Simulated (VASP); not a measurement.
Here is a VASP 6.6.1 calculation.

File INCAR:

```
PREC = Accurate
ENCUT = 520
EDIFF = 1E-6
ISMEAR = 0
SIGMA = 0.1
LREAL = F
LASPH = T
NELM = 80
ALGO = Fast
ISIF = 2
LWAVE = F
LCHARG = F
GGA = PE
NBANDS = 34
```

The input KPOINTS:

```
regular mesh
0
Gamma
  12 12 14
```

Contents of POSCAR:

```
In
1.0
    6.3655736938     -0.0000000289      0.0000000000
   -3.1827868219      5.5127485430      0.0000000000
    0.0000000000      0.0000000000      3.1937164321
In
4
Direct
    0.4724759836      0.0000000000      0.0000000000
    0.0000000000      0.4724759836      0.0000000000
    0.5275240164      0.5275240164      0.0000000000
    0.0000000000      0.0000000000      0.5000000000
```

Potentials or basis: VASP PAW PBE potentials, release 64 (In_d).

The run is started by

```console
$ cat potpaw_PBE.64/In_d/POTCAR > POTCAR
$ mpirun -np 1 vasp_std > vasp.out
```

Question: Predict the pressure.

Answer: 0.0 GPa.

Question: What does it give for the band gap on the k mesh?

Answer: Zero (bands 26 and 27 overlap by 4.01 eV).

Forces in eV/Å, atoms in the order of the input:
```
In   0.002  0.000  0.000
In  -0.001  0.002  0.000
In  -0.001 -0.002  0.000
In   0.000  0.000  0.000
```

Caveat: spin-orbit coupling is left out, which moves the levels of the heavy elements.

Time and hardware: the PBE single point behind this (4 atoms in its input) needed 3.2 min (wall time) on one MPI rank of Intel Xeon 6975P-C (Granite Rapids). The host was shared with other jobs.
